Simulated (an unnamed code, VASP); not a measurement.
# InGaAs2 in VASP and in the unnamed code

```
CELL_PARAMETERS angstrom
4.27788 0.00000 0.00000
0.00000 4.27788 0.00000
0.00000 0.00000 5.74575
ATOMIC_POSITIONS crystal
In 0.00000 0.00000 0.50000
Ga 0.50000 0.50000 0.00000
As 0.50000 0.00000 0.76978
As 0.00000 0.50000 0.23022
```

Alike in both runs: task single point; functional r2SCAN; k mesh 8 × 8 × 6; occupations gaussian, width 0.01 eV; no spin polarisation.

|  | VASP | unnamed code |
| --- | --- | --- |
| version | VASP 6.6.1 | unnamed code |
| potentials or method | VASP PAW PBE potentials, release 64 (In_d, Ga_d, As), cutoff 520 eV | scalar-relativistic, plane waves, PAW |
| valence electrons in the cell | 36 | 56 |

The unnamed code gave:

```
gap on the k mesh at the Fermi level (eV)                     : 0.08
least direct gap on the mesh (eV)                             : 0.08
pressure (GPa)                                                : -1.8
traceless stress, the component that is largest in VASP (GPa) : 1.75
```

**Question.** Estimate VASP's values.

**Answer.** gap on the k mesh at the Fermi level (eV): 0.07; least direct gap on the mesh (eV): 0.07; pressure (GPa): -1.7; traceless stress, the component that is largest in VASP (GPa): 1.76.

VASP's potentials were made for PBE, not for r2SCAN. VASP's potentials hold 36 valence electrons a cell and the unnamed code's 56, so a difference there can come from the potentials and not from the codes.

How long it took:

|  | VASP | unnamed code |
| --- | --- | --- |
| wall time | not given | 44 s |
| run on | 1 core | 1 thread |
| processor | Intel Xeon 6975P-C (Granite Rapids) | Intel Xeon Platinum 8488C (Sapphire Rapids) |
| launch command | `mpirun -np 1 vasp_std > vasp.out` | `dft run input.yaml --threads 1 --pin off --max-ram 2560MiB --backend cpu --events-out ev --progress --plain --runs-dir out` |

Each run was timed once on a host shared with other jobs, which can slow it. A run may also have computed things that aren't shown. The unnamed code was a development build. These times show the scale of the cost.
